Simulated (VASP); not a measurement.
A run of VASP 6.6.1 is set up as follows.

Contents of INCAR:

```
PREC = Accurate
ENCUT = 600
EDIFF = 1E-7
ISMEAR = 0
SIGMA = 0.1
LREAL = F
LASPH = T
NELM = 120
ALGO = Normal
ISIF = 3
LWAVE = F
LCHARG = F
GGA = PE
IVDW = 12
IBRION = 2
NSW = 100
EDIFFG = -0.002
GGA_COMPAT = F
NELMIN = 4
```

KPOINTS

```
regular mesh
0
Gamma
  14 14 14
```

File POSCAR:

```
AlFe
1.0
    2.8400000000      0.0000000000      0.0000000000
    0.0000000000      2.8400000000      0.0000000000
    0.0000000000      0.0000000000      2.8400000000
Fe Al
1 1
Direct
    0.0000000000      0.0000000000      0.0000000000
    0.5000000000      0.5000000000      0.5000000000
```

Potentials or basis: VASP PAW PBE potentials, release 64 (Fe, Al).

Launch:

```sh
$ cat potpaw_PBE.64/Fe/POTCAR potpaw_PBE.64/Al/POTCAR > POTCAR
$ mpirun -np 1 vasp_std > vasp.out
```

(1) Estimate the space group after relaxing (to 0.1 Å).

(2) Predict the dispersion energy per atom.

(3) Predict the relaxed volume.

(4) What does it give for the relaxed cell?

Results:

(1) Pm-3m (No. 221).

(2) -0.418 eV.

(3) 11.44 Å³/atom.

(4) a = 2.839 Å, b = 2.839 Å, c = 2.839 Å, α = 90.00°, β = 90.00°, γ = 90.00°.

Caveat: the run has no spin polarisation.

The PBE+D3(BJ) cell relaxation behind this (2 atoms in its input) needed 45 s of wall time on one MPI rank of Intel Xeon 8259CL. The host was shared with other jobs, which can slow a run.
